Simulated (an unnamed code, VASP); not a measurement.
**Two plane-wave programs on CdSe**

INCAR

```
PREC     = Accurate       # precision mode
ENCUT    = 520            # plane-wave cutoff, eV
EDIFF    = 1E-6           # SCF threshold, eV
ISMEAR   = 0              # smearing method
SIGMA    = 0.05           # smearing width, eV
LREAL    = F              # projectors in reciprocal space
LASPH    = T              # aspherical terms in the spheres
NELM     = 100            # most SCF steps
ALGO     = Normal         # electronic algorithm
ISIF     = 2              # what is computed and relaxed
LWAVE    = F              # write WAVECAR
LCHARG   = T              # write CHGCAR
GGA      = PS             # functional
LELF     = T              # ELF
LVHAR    = T            
NBANDS   = 26             # bands
```

File KPOINTS:

```
Automatic mesh
0
Gamma
  8 8 6
```

Contents of POSCAR:

```
CdSe
1.0
    0.0000000000     -3.0413096037     -3.0413096037
    0.0000000000      3.0413096037     -3.0413096037
    6.0826192074      0.0000000000      0.0000000000
Cd Se
2 2
Direct
    0.5000000000      0.5000000000      0.5000000000
    0.0000000000      0.0000000000      0.0000000000
    0.0000000000      0.5000000000      0.2500000000
    0.5000000000      0.0000000000      0.7500000000
```

Input for the unnamed code:

```yaml
crystal:
  lattice:
    - [0.0, -3.0413096037, -3.0413096037]
    - [0.0, 3.0413096037, -3.0413096037]
    - [6.0826192074, 0.0, 0.0]
  atoms:
    - { symbol: Cd, position: [0.5, 0.5, 0.5] }
    - { symbol: Cd, position: [0.0, 0.0, 0.0] }
    - { symbol: Se, position: [0.0, 0.5, 0.25] }
    - { symbol: Se, position: [0.5, 0.0, 0.75] }
basis:
  ecutwfc: 420
kpoints:
  mp_grid: { grid: [8, 8, 6] }
hamiltonian:
  xc: pbesol
  pseudopotentials: { kind: paw }
scf:
  occupations: { method: gaussian, width: 0.05 }
output:
  forces: true
  stress: true
  eigenvalues: true
```

Alike in both runs: task single point; functional PBEsol; k mesh 8 × 8 × 6; occupations gaussian, width 0.05 eV; no spin polarisation.

```csv
,VASP,unnamed code
version,VASP 6.6.1,unnamed code
potentials or method,"VASP PAW PBE potentials, release 64 (Cd, Se)","scalar-relativistic, plane waves, PAW"
plane-wave cutoff (eV),520,420
valence electrons in the cell,36,72
```

|  | VASP | unnamed code | unnamed code less VASP |
| --- | --- | --- | --- |
| gap on the k mesh at the Fermi level (eV) | 0.48 | 0.48 | -0.002 |
| least direct gap on the mesh (eV) | 0.48 | 0.48 | -0.002 |
| pressure (GPa) | 0.3 | 0.0 | -0.33 |

VASP's potentials were made for PBE, not for PBEsol. VASP's potentials hold 36 valence electrons a cell and the unnamed code's 72, so a difference there can come from the potentials and not from the codes.

How long it took:

|  | unnamed code | VASP |
| --- | --- | --- |
| wall time | 46 s | not given |
| run on | 1 thread | 1 core |
| processor | Arm Neoverse N1 | Intel Xeon Platinum 8259CL (Skylake/Cascade Lake) |
| launch command | `dft run input.yaml --threads 1 --pin off --max-ram 2048MiB --backend cpu --events-out ev --progress --plain --runs-dir out` | `mpirun -np 1 vasp_std > vasp.out` |

Each time is that of a single run on a shared host, so it is rough. A run may also have computed things that aren't shown. The unnamed code was a development build. These times show the scale of the cost.
